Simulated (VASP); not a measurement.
K:

```
CELL_PARAMETERS angstrom
4.76240 0.00000 0.00000
-2.38120 4.12436 0.00000
0.00000 0.00000 7.82997
ATOMIC_POSITIONS crystal
K 0.33333 0.66667 0.25000
K 0.66667 0.33333 0.75000
```

This isn't the form of K at room conditions, which is bcc.

| Property | Result |
| --- | --- |
| Program | VASP 6.6.1 |
| Task | relaxation of cell and atoms |
| Functional | PBEsol |
| Potentials or basis | VASP PAW PBE potentials, release 64 (K_sv) |
| Cutoff | 600 eV |
| k mesh | 12 × 12 × 6 |
| Occupations | gaussian, width 0.1 eV |
| Spin | no spin polarisation |

At the start: pressure -0.2 GPa; volume 76.90 Å³/atom.

Question: Where does the relaxation end?

Answer: Over 7 steps the energy falls by 4.8 meV/atom and the volume is 71.27 Å³/atom (-7.3 %); space group P6_3/mmc (No. 194, to 0.1 Å) before and after.

Step by step:
```csv
step,energy change (eV),largest force (eV/Å),pressure (GPa),volume (Å³)
1,0.0000,0.0000,-0.25,153.79
2,-0.0037,0.0000,-0.20,151.14
3,-0.0094,0.0000,-0.03,143.37
4,-0.0096,0.0000,0.09,142.19
5,-0.0095,0.0000,-0.01,143.08
6,-0.0095,0.0000,-0.01,142.88
7,-0.0095,0.0000,0.00,142.53
```

Final structure:
```xyz
2
Lattice="4.6485 0.0000 0.0000 -2.3242 4.0257 0.0000 0.0000 0.0000 7.6167" Properties=species:S:1:pos:R:3 pbc="T T T"
K     0.0000    2.6838    1.9042
K     2.3242    1.3419    5.7125
```

Caveat: the PAW data sets were made with another functional, which shifts forces and pressure a little.

Cost: the PBEsol cell relaxation behind this (2 atoms in its input) took 25 min (wall time) on one MPI rank of Intel Xeon 6975P-C (Granite Rapids). Launch command: `mpirun -np 1 vasp_std > vasp.out`. The host was shared with other jobs, which can slow a run.
